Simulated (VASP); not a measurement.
ZnCu:

```
CELL_PARAMETERS angstrom
2.94500 0.00000 0.00000
0.00000 2.94500 0.00000
0.00000 0.00000 2.94500
ATOMIC_POSITIONS crystal
Zn 0.50000 0.50000 0.50000
Cu 0.00000 0.00000 0.00000
```

```yaml
Program: VASP 6.6.1
Task: relaxation of cell and atoms
Functional: PBE
Potentials_or_basis: VASP PAW PBE potentials, release 64 (Zn, Cu)
Cutoff: 600 eV
k_mesh: 10 × 10 × 10
Occupations: gaussian, width 0.1 eV
Spin: no spin polarisation
```

At the start: pressure 3.0 GPa; volume 12.77 Å³/atom.

Question: Where does the relaxation end?

Answer: Over 3 steps the energy falls by 2.7 meV/atom and the volume is 13.08 Å³/atom (+2.4 %); space group Pm-3m (No. 221, to 0.1 Å) before and after.

The path:
```tsv
step	energy change (eV)	largest force (eV/Å)	pressure (GPa)	volume (Å³)
1	0.0000	0.0000	2.96	25.54
2	-0.0046	0.0000	-1.08	26.42
3	-0.0055	0.0000	0.01	26.16
```

Final structure:
```
Zn Cu
1.0
     2.96850    0.00000    0.00000
     0.00000    2.96850    0.00000
     0.00000    0.00000    2.96850
Zn Cu
1 1
Direct
  0.50000 0.50000 0.50000
  0.00000 0.00000 0.00000
```

Cost: the PBE cell relaxation behind this (2 atoms in its input) took 35 s of wall time on one MPI rank of Intel Xeon 8481C. Launch command: `mpirun -np 1 vasp_std > vasp.out`. The host was shared with other jobs.
